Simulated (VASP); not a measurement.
Here is a VASP 6.6.1 calculation.

The input INCAR:

```
SYSTEM = Al
PREC     = Accurate       ! precision mode
ENCUT    = 520            ! plane-wave cutoff, eV
EDIFF    = 1E-6           ! SCF threshold, eV
ISMEAR   = -1             ! smearing method
SIGMA    = 0.08           ! smearing width, eV
LREAL    = .False.        ! projectors in reciprocal space
LASPH    = .True.         ! aspherical terms in the spheres
NELM     = 100            ! most SCF steps
ALGO     = Normal         ! electronic algorithm
ISIF     = 2              ! what is computed and relaxed
LWAVE    = .False.        ! write WAVECAR
LCHARG   = .False.        ! write CHGCAR
GGA      = CA             ! functional
NBANDS   = 10             ! bands
```

File KPOINTS:

```
regular mesh
0
Gamma
  9 9 9
  0 0 0
```

Contents of POSCAR:

```
Al
1.0
    0.0000000000      3.0233478945      3.0233478945
    3.0233478945      0.0000000000      3.0233478945
    3.0233478945      3.0233478945      0.0000000000
Al
2
Direct
    0.0000000000      0.0000000000      0.0000000000
    0.2500000000      0.2500000000      0.2500000000
```

Potentials or basis: VASP PAW LDA potentials, release 64 (Al).

The run is started by

```bash
$ cat potpaw_LDA.64/Al/POTCAR > POTCAR
$ mpirun -np 1 vasp_std > vasp.out
```

Question: What does it give for the pressure?

Answer: -1.8 GPa.

Question: Estimate the band gap on the k mesh.

Answer: Zero (band 3 reaches 4.71 eV, above the bottom of band 4 at 1.63 eV).

Cost: the LDA single point behind this (2 atoms in its input) took 8.3 s of wall time on one MPI rank of Intel Xeon Platinum 8488C (Sapphire Rapids). The host was shared with other jobs, which can slow a run.
